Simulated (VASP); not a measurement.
Runs of VASP 6.6.1 on TePb. The structure is that of space group Fm-3m (No. 225), or close to it. The cells are those of the table. 

```csv
cell,gap on the mesh (eV),pressure (GPa)
"a = 4.468, b = 4.468, c = 4.504 Å, angles 60.3, 60.3, 90.0°, 2 atoms",0.51,0.8
"a = 4.468, b = 4.468, c = 4.492 Å, angles 60.2, 60.2, 90.0°, 2 atoms",0.50,(c)
"a = 4.422, b = 4.422, c = 4.495 Å, angles 60.5, 60.5, 90.0°, 2 atoms",0.42,1.7
"a = 4.490, b = 4.490, c = 4.508 Å, angles 60.1, 60.1, 90.0°, 2 atoms",(a),0.4
"a = 4.490, b = 4.490, c = 4.502 Å, angles 60.1, 60.1, 90.0°, 2 atoms",(b),0.6
"a = 4.422, b = 4.422, c = 4.472 Å, angles 60.4, 60.4, 90.0°, 2 atoms",0.43,2.2
"a = 4.535, b = 4.535, c = 4.523 Å, angles 59.9, 59.9, 90.0°, 2 atoms",0.57,-0.4
```

Alike in all rows: task single point; level LDA; potentials or basis VASP PAW LDA potentials, release 64 (Te, Pb_d); no spin polarisation; k mesh 6 × 6 × 6; cutoff (eV) 500; smearing gaussian 0.01 eV.

**Question.** Estimate the missing entries.

**Answer.** (a) 0.54; (b) 0.53; (c) 1.1.

Caveats: spin-orbit coupling is left out, which moves the levels of the heavy elements.

A k mesh can miss the band edges, and the runs leave out spin-orbit coupling on Pb, Te.

Run times: 7 timed runs behind this (LDA single point; inputs of 2 atoms) took 38 to 54 s of wall time each (median 44 s), on one MPI rank of AMD EPYC 7R43 (Zen 3). Launch command: `mpirun -np 1 vasp_std > vasp.out`. The hosts were shared, so the times are rough.
